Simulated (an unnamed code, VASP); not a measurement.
BiS7 in VASP and in the unnamed code

```xyz
8
Lattice="3.8202 0.0000 0.0000 0.0000 3.8202 0.0000 0.0000 0.0000 11.2558" Properties=species:S:1:pos:R:3 pbc="T T T"
Bi    0.0000    0.0000    0.0000
S     1.9101    1.9101    3.2206
S     1.9101    1.9101    8.0351
S     1.9101    1.9101    0.0000
S     0.0000    0.0000    3.1014
S     0.0000    0.0000    8.1543
S     0.0000    0.0000    5.6279
S     1.9101    1.9101    5.6279
```

Alike in both runs: functional PBE; k mesh 4 × 4 × 2; occupations gaussian, width 0.2 eV; no spin polarisation.

The unnamed code relaxed the structure, and its values are those at the end. VASP's run is a single point on that final structure, the one shown.

|  | VASP | unnamed code |
| --- | --- | --- |
| version | VASP 6.6.1 | unnamed code |
| potentials or method | VASP PAW PBE potentials, release 64 (Bi_d, S) | scalar-relativistic, plane waves, PAW |
| plane-wave cutoff (eV) | 520 | 420 |
| valence electrons in the cell | 57 | 57 |

|  | VASP | unnamed code | unnamed code less VASP |
| --- | --- | --- | --- |
| gap on the k mesh at the Fermi level (eV) | none | none | - |
| pressure (GPa) | -0.4 | -0.3 | +0.11 |
| rms of the force components (eV/Å) | 0.014 | 0.010 | -0.0034 |

A gap of «none» marks a metal or a gap that the smearing closes. The functional is the same, so the differences come from potentials, cutoffs and numerics.

The k mesh is coarse, so the values compare programs but aren't converged. Neither program's run includes spin-orbit coupling.

Run times:

|  | VASP | unnamed code |
| --- | --- | --- |
| wall time | not given | 96 s |
| run on | 1 core | 1 thread |
| processor | Intel Xeon 8259CL | Intel Xeon at 2.7 GHz |
| launch command | `mpirun -np 1 vasp_std > vasp.out` | `dft run input.yaml --threads 1 --pin off --max-ram 2560MiB --backend cpu --events-out ev --progress --plain --runs-dir out` |

Each time is that of a single run on a host shared with other jobs, which can slow it. The unnamed code's time covers its whole relaxation, of 13 steps. The unnamed code was a development build. These times show the scale of the cost.
